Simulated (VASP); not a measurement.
# Au (a cell with a defect) in VASP: relaxation of the atoms with PBE

Aim: the relaxation of the atoms of Au (a cell with a defect) with PBE.

Everything below comes from runs of VASP 6.6.1. Logs are shortened: lines on timing, memory, paths and dates and some standing lists are left out, and cuts for length are marked.

## (1) The cell of the first run

The cell holds a defect, 15 atoms: a = 7.202 Å, b = 7.202 Å, c = 7.202 Å, α = 109.47°, β = 109.47°, γ = 109.47°.

## (2) Relaxation of the atoms, PBE (atoms taken out)

File INCAR:

```
  PREC = Accurate
  ENCUT = 520
  EDIFF = 1E-7
  ISMEAR = 0
  SIGMA = 0.1
  LREAL = Auto
  LASPH = True
  NELM = 80
  ALGO = Normal
  ISIF = 2
  LWAVE = False
  LCHARG = False
  GGA = PE
  IBRION = 2
  NSW = 65
  EDIFFG = -0.025
  LUSENCCL = False
```

File KPOINTS:

```
Automatic mesh
0
Gamma
  5 5 5
```

File POSCAR:

```
Au
1.0
   -4.1578961662      4.1578961662     -4.1578961662
    4.1578961662      4.1578961662      4.1578961662
    4.1578961662     -4.1578961662     -4.1578961662
Au
15
Direct
    0.0000000000      0.2500000000      0.7500000000
    0.5000000000      0.0000000000      0.5000000000
    0.7500000000      0.5000000000      0.7500000000
    0.2500000000      0.2500000000      0.5000000000
    0.5000000000      0.7500000000      0.7500000000
    0.0000000000      0.5000000000      0.5000000000
    0.7500000000      0.0000000000      0.2500000000
    0.5000000000      0.2500000000      0.2500000000
    0.7500000000      0.7500000000      0.5000000000
    0.0000000000      0.0000000000      0.0000000000
    0.2500000000      0.5000000000      0.2500000000
    0.0000000000      0.7500000000      0.2500000000
    0.7500000000      0.2500000000      0.0000000000
    0.5000000000      0.5000000000      0.0000000000
    0.2500000000      0.7500000000      0.0000000000
```

Potentials or basis: VASP PAW PBE potentials, release 64 (Au).

Run with:

```bash
$ cat potpaw_PBE.64/Au/POTCAR > POTCAR
$ mpirun -np 1 vasp_std > vasp.out
```

OUTCAR:

```text
PREC = Accurate
   ENCUT = 520
   EDIFF = 1E-7
   ISMEAR = 0
   LREAL = Auto
   LASPH = True
   NELM = 80
   ISIF = 2
   GGA = PE
   IBRION = 2
   NSW = 65
   EDIFFG = -0.025

 ion  position               nearest neighbor table
   1  0.000  0.250  0.750-  14 2.94  15 2.94   9 2.94   2 2.94  11 2.94  13 2.94   3 2.94   4 2.94
                             7 2.94   6 2.94  10 2.94
   2  0.500  0.000  0.500-   1 2.94   3 2.94  11 2.94  12 2.94   7 2.94   8 2.94   9 2.94  13 2.94
                            15 2.94   4 2.94   5 2.94
   3  0.750  0.500  0.750-  10 2.94  15 2.94   2 2.94   4 2.94   1 2.94  12 2.94  13 2.94  14 2.94
                             5 2.94   8 2.94   6 2.94   9 2.94
   4  0.250  0.250  0.500-   3 2.94   5 2.94  12 2.94   7 2.94   6 2.94   8 2.94  11 2.94  14 2.94
                            10 2.94   1 2.94   2 2.94
   5  0.500  0.750  0.750-  10 2.94  13 2.94   4 2.94   6 2.94   2 2.94   3 2.94  14 2.94  15 2.94
                            11 2.94   7 2.94   9 2.94
   6  0.000  0.500  0.500-   5 2.94   7 2.94   8 2.94   1 2.94   9 2.94  11 2.94  12 2.94  15 2.94
                            13 2.94   3 2.94   4 2.94
   7  0.750  0.000  0.250-   4 2.94   6 2.94  14 2.94  15 2.94   8 2.94   9 2.94  10 2.94  12 2.94
                            13 2.94   5 2.94   1 2.94   2 2.94
   8  0.500  0.250  0.250-   6 2.94   9 2.94  15 2.94  10 2.94   7 2.94   3 2.94  11 2.94  13 2.94
                            14 2.94   4 2.94   2 2.94
   9  0.750  0.750  0.500-   1 2.94   8 2.94  11 2.94   5 2.94   6 2.94   7 2.94  10 2.94  12 2.94
                            14 2.94   2 2.94   3 2.94
  10  0.000  0.000  0.000-   8 2.94  11 2.94   3 2.94   5 2.94   4 2.94  12 2.94  13 2.94  15 2.94
                             9 2.94   7 2.94   1 2.94
  11  0.250  0.500  0.250-   2 2.94   9 2.94  10 2.94  13 2.94   8 2.94   4 2.94  12 2.94  14 2.94
                            15 2.94   1 2.94   5 2.94   6 2.94
  12  0.000  0.750  0.250-   2 2.94   4 2.94  13 2.94  14 2.94   9 2.94  10 2.94  11 2.94  15 2.94
                             3 2.94   6 2.94   7 2.94
  13  0.750  0.250  0.000-  11 2.94  12 2.94   5 2.94   7 2.94   8 2.94  10 2.94   1 2.94   3 2.94
                            14 2.94   2 2.94   6 2.94
  14  0.500  0.500  0.000-   7 2.94  12 2.94   1 2.94   8 2.94   9 2.94  11 2.94   5 2.94  13 2.94
                            15 2.94   4 2.94   3 2.94
  15  0.250  0.750  0.000-   7 2.94   8 2.94   1 2.94   3 2.94  10 2.94  11 2.94  12 2.94  14 2.94
                             6 2.94   2 2.94   5 2.94

  LATTYP: Found a body centered cubic cell.
 ALAT       =     8.3157923324

  Lattice vectors:

 A1 = (  -4.1578961662,   4.1578961662,  -4.1578961662)
 A2 = (   4.1578961662,   4.1578961662,   4.1578961662)
 A3 = (   4.1578961662,  -4.1578961662,  -4.1578961662)

Analysis of symmetry for initial positions (statically):
=====================================================================
 Subroutine PRICEL returns:
 Original cell was already a primitive cell.

 Routine SETGRP: Setting up the symmetry group for a
[... 151 lines left out ...]
   IMIX   =      4    mixing-type and parameters
     AMIX     =   0.40;   BMIX     =  1.00
     AMIX_MAG =   1.60;   BMIX_MAG =  1.00
  volume/ion in A,a.u.               =      19.17       129.36
  Fermi-wavevector in a.u.,A,eV,Ry     =   1.360429  2.570838 25.181210  1.850767
  Thomas-Fermi vector in A             =   2.487092
   LORBIT       =      0    0 simple, 1 ext, 2 COOP (PROOUT), +10 PAW based schemes
   GGA     = PE    functional components
   LHFCALC =     F    Hartree Fock is set to
   AEXX    =    0.0000 exact exchange contribution
   IVDW    =     0    specifies the selected vdW correction
   LEPSILON=     F    determine dielectric tensor
   LRPA    =     F    only Hartree local field effects (RPA)
 conjugate gradient relaxation of ions
 non-spin polarized calculation
 Gauss-broadening in eV      SIGMA  =   0.10
  energy-cutoff  :      520.00
  volume of cell :      287.53
 maximum number of plane-waves:      7803
 NGX is ok and might be reduce to    54

--------------------------------------- Ionic step        1  -------------------------------------------

 number of electron     165.0000055 magnetization

 Free energy of the ion-electron system (eV)
  ---------------------------------------------------
  ext. energy  EPLUGINS =         0.00000000
  ---------------------------------------------------
  free energy    TOTEN  =       -47.74513096 eV

  energy without entropy =      -47.71904146  energy(sigma->0) =      -47.73208621

------------------------ aborting loop because EDIFF is reached ----------------------------------------

  FORCE on cell =-STRESS in cart. coord.  units (eV):
  Direction    XX          YY          ZZ          XY          YZ          ZX
  --------------------------------------------------------------------------------------
  -------------------------------------------------------------------------------------
  Total       -5.1595838     -5.1595838     -5.1595838      0.0000000      0.0000000     -0.0000000
  in kB      -28.7504297    -28.7504297    -28.7504297      0.0000000      0.0000000     -0.0000000
  external PRESSURE =     -28.7504297 kB  Pullay stress =       0.0000000 kB
[... 134 lines left out ...]
--------------------------------------- Ionic step        4  -------------------------------------------

 number of electron     165.0000002 magnetization

 Free energy of the ion-electron system (eV)
  ---------------------------------------------------
  ext. energy  EPLUGINS =         0.00000000
  ---------------------------------------------------
  free energy    TOTEN  =       -47.83167326 eV

  energy without entropy =      -47.80509006  energy(sigma->0) =      -47.81838166

 E-fermi :   7.6359     XC(G=0): -11.9492

 val. band max:        7.6200799198   @ k =  -0.2000   0.2000   0.2000
 cond. band min:       7.6509236621   @ k =   0.4000   0.0000   0.0000
 fundamental gap:      0.0308437423
 Fermi energy:         7.6359129564

 k-point     1 :       0.0000    0.0000    0.0000
  band No.  band energies     occupation
      1      -1.2106      2.00000
      2       1.2272      2.00000
      3       1.4991      2.00000
      4       1.4991      2.00000
      5       1.6059      2.00000
      6       1.6059      2.00000
[... 959 lines left out ...]
     93      11.9604      0.00000
     94      12.4171      0.00000
 [bands above 94 left out]

------------------------ aborting loop because EDIFF is reached ----------------------------------------

  FORCE on cell =-STRESS in cart. coord.  units (eV):
  Direction    XX          YY          ZZ          XY          YZ          ZX
  --------------------------------------------------------------------------------------
  -------------------------------------------------------------------------------------
  Total       -6.1343252     -6.1343252     -6.1343252      0.0000000     -0.0000000      0.0000000
  in kB      -34.1819212    -34.1819212    -34.1819212      0.0000000     -0.0000000      0.0000000
  external PRESSURE =     -34.1819212 kB  Pullay stress =       0.0000000 kB
[... 30 lines left out ...]
  FREE ENERGIE OF THE ION-ELECTRON SYSTEM (eV)
  ---------------------------------------------------
  free  energy   TOTEN  =       -47.8316732565 eV

  energy  without entropy=      -47.8050900620  energy(sigma->0) =      -47.81838166

 reached required accuracy - stopping structural energy minimisation
```

It took 8.2 min on 1 × NVIDIA H100 80GB with 1 thread of AMD EPYC 7R13 (Zen 3), shared host; peak memory 1.5 GiB.

What came out:

```
Free energy               : -47.8317 eV
Energy gained by relaxing : 5.8 meV/atom
Ionic steps               : 4
Pressure after relaxing   : -3.4 GPa
Band gap on the k mesh    : zero (an odd number of electrons rules out a gap without spin polarisation)
```

Step by step:
| step | energy change (eV) | largest force (eV/Å) | pressure (GPa) |
| --- | --- | --- | --- |
| 1 | 0.0000 | 0.3142 | -2.88 |
| 2 | -0.0479 | 0.2088 | -3.12 |
| 3 | -0.0848 | 0.0440 | -3.38 |
| 4 | -0.0865 | 0.0003 | -3.42 |

Final structure:
```
Au
1.0
    -4.15790    4.15790   -4.15790
     4.15790    4.15790    4.15790
     4.15790   -4.15790   -4.15790
Au
15
Direct
  0.00391 0.24609 0.75000
  0.49609 0.00000 0.50391
  0.75000 0.50000 0.75000
  0.25000 0.24609 0.50391
  0.49609 0.75391 0.75000
  0.00391 0.50782 0.50391
  0.75000 0.00000 0.25000
  0.49609 0.24609 0.24218
  0.75782 0.75391 0.50391
  0.00391 0.00000 0.99609
  0.25000 0.50000 0.25000
  0.00391 0.75391 0.25782
  0.74218 0.24609 0.99609
  0.49609 0.49218 0.99609
  0.25000 0.75391 0.99609
```

Caveat: the cell differs from its parent crystal (atoms taken out); spin-orbit coupling is left out, which moves the levels of the heavy elements.

The gap in the log of VASP goes by the Fermi energy; the results here count the filled bands.